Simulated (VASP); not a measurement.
# BaHgI4: single point with PBE

Crystal: BaHgI4.

```
Ba Hg I
1.0
     8.34892    0.00000    0.00000
     0.00000    8.34892    0.00000
     0.00000    0.00000    5.02191
Ba Hg I
1 1 4
Direct
  0.50000 0.50000 0.27583
  0.00000 0.00000 0.83530
  0.19396 0.50000 0.77720
  0.80604 0.50000 0.77720
  0.50000 0.19396 0.77720
  0.50000 0.80604 0.77720
```

The cell was generated, and may not be a known phase.

- Program: VASP 6.6.1
- Task: single point
- Functional: PBE
- Potentials or basis: VASP PAW PBE potentials, release 64 (Ba_sv, Hg, I)
- Cutoff: 500 eV
- k mesh: 2 × 2 × 2
- Occupations: gaussian, width 0.15 eV
- Spin: no spin polarisation

| Property | Result |
| --- | --- |
| Pressure | 0.5 GPa |
| Largest force | 0.060 eV/Å |
| Band gap on the k mesh | 0.02 eV |

Forces on the atoms (eV/Å):
```
Ba   0.000  0.000  0.020
Hg   0.000  0.000  0.003
I   -0.060  0.000 -0.006
I    0.060  0.000 -0.006
I    0.000 -0.060 -0.006
I    0.000  0.060 -0.006
```

Stress tensor (GPa, compression positive):
```
0.64 0.00 0.00
0.00 0.64 0.00
0.00 0.00 0.09
```

Levels at points of the mesh, in eV from the valence-band top:
```csv
k point,band 22,band 23,band 24,band 25,band 26,band 27,band 28,band 29
"(0.00, 0.00, 0.00)",-1.42,-1.25,-0.04,-0.04,0.09,2.72,3.78,4.24
"(0.50, 0.00, 0.00)",-1.02,-0.73,-0.33,-0.31,0.20,2.89,3.82,4.22
"(0.50, 0.50, 0.00)",-0.89,-0.89,-0.84,-0.75,0.81,3.14,4.16,4.17
"(0.00, 0.00, 0.50)",-1.53,-0.94,-0.33,-0.33,0.13,3.38,3.75,4.56
"(0.50, 0.00, 0.50)",-1.53,-0.54,-0.27,0.00,0.02,3.29,3.77,4.40
"(0.50, 0.50, 0.50)",-0.82,-0.82,-0.71,-0.69,1.00,2.98,4.22,4.50
```

It took 82 s on 1 thread of Intel Xeon 8481C (shared host), peak memory 0.45 GiB.

Caveat: the k points lie up to 0.63 Å⁻¹ apart; spin-orbit coupling is left out, which moves the levels of the heavy elements. A k mesh can miss the band edges.
